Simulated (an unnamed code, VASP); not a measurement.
## Al2Ru: VASP beside the unnamed code

```
Al Ru
1.0
     3.12136    0.00000    0.00000
     0.00000    3.12136    0.00000
     0.16846    0.00000    8.42310
Al Ru
4 2
Direct
  0.50000 0.50000 0.15908
  0.00000 0.00000 0.34092
  0.00000 0.00000 0.65908
  0.50000 0.50000 0.84092
  0.00000 0.00000 0.00000
  0.50000 0.50000 0.50000
```

Change from the starting cell: shear of c along a, cell held, atoms relaxed: +2.0 %.

Alike in both runs: functional PBEsol; k mesh 12 × 12 × 4; occupations gaussian, width 0.1 eV; no spin polarisation.

The unnamed code relaxed the structure, and its values are those at the end. VASP's run is a single point on that final structure, the one shown.

|  | VASP | unnamed code |
| --- | --- | --- |
| version | VASP 6.6.1 | unnamed code |
| potentials or method | VASP PAW PBE potentials, release 64 (Al, Ru_pv) | scalar-relativistic, plane waves, PAW |
| plane-wave cutoff (eV) | 520 | 420 |
| valence electrons in the cell | 40 | 44 |

```tsv
	VASP	unnamed code	unnamed code less VASP
gap on the k mesh at the Fermi level (eV)	none	none	-
pressure (GPa)	0.2	0.1	-0.13
```

VASP's potentials were made for PBE, not for PBEsol. A gap of «none» marks a metal or a gap that the smearing closes. VASP's potentials hold 40 valence electrons a cell and the unnamed code's 44, so a difference there can come from the potentials and not from the codes. The unnamed code's warnings: stress scf threshold loose.

Cost of the runs:

|  | VASP | unnamed code |
| --- | --- | --- |
| wall time | not given | 57 s |
| run on | 1 core | 1 thread |
| processor | Intel Xeon 8259CL | Intel Xeon Platinum 8259CL (Skylake/Cascade Lake) |
| launch command | `mpirun -np 1 vasp_std > vasp.out` | `dft run input.yaml --threads 1 --pin off --max-ram 2560MiB --backend cpu --events-out ev --progress --plain --runs-dir out` |

Each time is that of a single run on a shared host, so it is rough. The unnamed code's time covers its whole relaxation, of 2 steps. The unnamed code was a development build. These times show the scale of the cost.
